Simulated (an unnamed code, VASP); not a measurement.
## One calculation of Br, two programs

```xyz
4
Lattice="3.5882 -2.0122 0.0000 3.5882 2.0122 0.0000 0.0000 0.0000 8.5294" Properties=species:S:1:pos:R:3 pbc="T T T"
Br    3.5882   -1.3913    1.0241
Br    3.5882    1.3913    7.5053
Br    3.5882    0.6209    3.2406
Br    3.5882   -0.6209    5.2888
```

Alike in both runs: functional PBEsol; k mesh 12 × 12 × 6; occupations gaussian, width 0.05 eV; no spin polarisation.

The unnamed code relaxed the structure, and its values are those at the end. VASP's run is a single point on that final structure, the one shown.

|  | VASP | unnamed code |
| --- | --- | --- |
| version | VASP 6.6.1 | unnamed code |
| potentials or method | VASP PAW PBE potentials, release 64 (Br) | scalar-relativistic, plane waves, PAW |
| plane-wave cutoff (eV) | 520 | 420 |
| valence electrons in the cell | 28 | 28 |

|  | VASP | unnamed code | unnamed code less VASP |
| --- | --- | --- | --- |
| gap on the k mesh at the Fermi level (eV) | 1.21 | 1.21 | -0.002 |
| least direct gap on the mesh (eV) | 1.28 | 1.28 | -0.002 |
| pressure (GPa) | 0.0 | 0.0 | -0.03 |
| rms of the force components (eV/Å) | 0.008 | 0.000 | -0.0076 |

VASP's potentials were made for PBE, not for PBEsol. The functional is the same, so the differences come from potentials, cutoffs and numerics.
